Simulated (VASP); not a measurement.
ScAl3N4:

```
Sc Al N
1.0
     5.01365    0.00000    0.00000
     0.00000    5.01365    0.00000
     0.00000    0.00000    5.01365
Sc Al N
1 3 4
Direct
  0.00000 0.00000 0.00000
  0.50000 0.00000 0.00000
  0.00000 0.50000 0.00000
  0.00000 0.00000 0.50000
  0.00000 0.50000 0.50000
  0.50000 0.00000 0.50000
  0.50000 0.50000 0.00000
  0.50000 0.50000 0.50000
```

The cell was generated, and may not be a known phase.

```yaml
Program: VASP 6.6.1
Task: relaxation of cell and atoms
Functional: PBE
Potentials_or_basis: VASP PAW PBE potentials, release 64 (Sc_sv, Al, N)
Cutoff: 600 eV
k_mesh: 3 × 3 × 3
Occupations: gaussian, width 0.15 eV
Spin: no spin polarisation
```

At the start: pressure -9.0 GPa; volume 15.75 Å³/atom.

**Question.** Where does the relaxation end?

**Answer.** Over 3 steps the energy falls by 75.8 meV/atom and the volume is 13.42 Å³/atom (-14.8 %); space group Pm-3m (No. 221, to 0.1 Å) before and after.

Step by step:
```tsv
step	energy change (eV)	largest force (eV/Å)	pressure (GPa)	volume (Å³)
1	0.0000	0.0000	-9.03	126.03
2	-0.5824	0.0000	-2.21	110.51
3	-0.6060	0.0000	-0.17	107.38
```

Final structure:
```yaml
crystal:
  lattice:
    - [4.75307, 0.00000, 0.00000]
    - [0.00000, 4.75307, 0.00000]
    - [0.00000, 0.00000, 4.75307]
  atoms:
    - { symbol: Sc, position: [0.00000, 0.00000, 0.00000] }
    - { symbol: Al, position: [0.50000, 0.00000, 0.00000] }
    - { symbol: Al, position: [0.00000, 0.50000, 0.00000] }
    - { symbol: Al, position: [0.00000, 0.00000, 0.50000] }
    - { symbol: N, position: [0.00000, 0.50000, 0.50000] }
    - { symbol: N, position: [0.50000, 0.00000, 0.50000] }
    - { symbol: N, position: [0.50000, 0.50000, 0.00000] }
    - { symbol: N, position: [0.50000, 0.50000, 0.50000] }
```

Caveat: the k points lie up to 0.44 Å⁻¹ apart in the final cell.

The PBE cell relaxation behind this (8 atoms in its input) took 69 s on one MPI rank of Intel Xeon (Emerald Rapids). Command: `mpirun -np 1 vasp_std > vasp.out`. The host was shared with other jobs, which can slow a run.
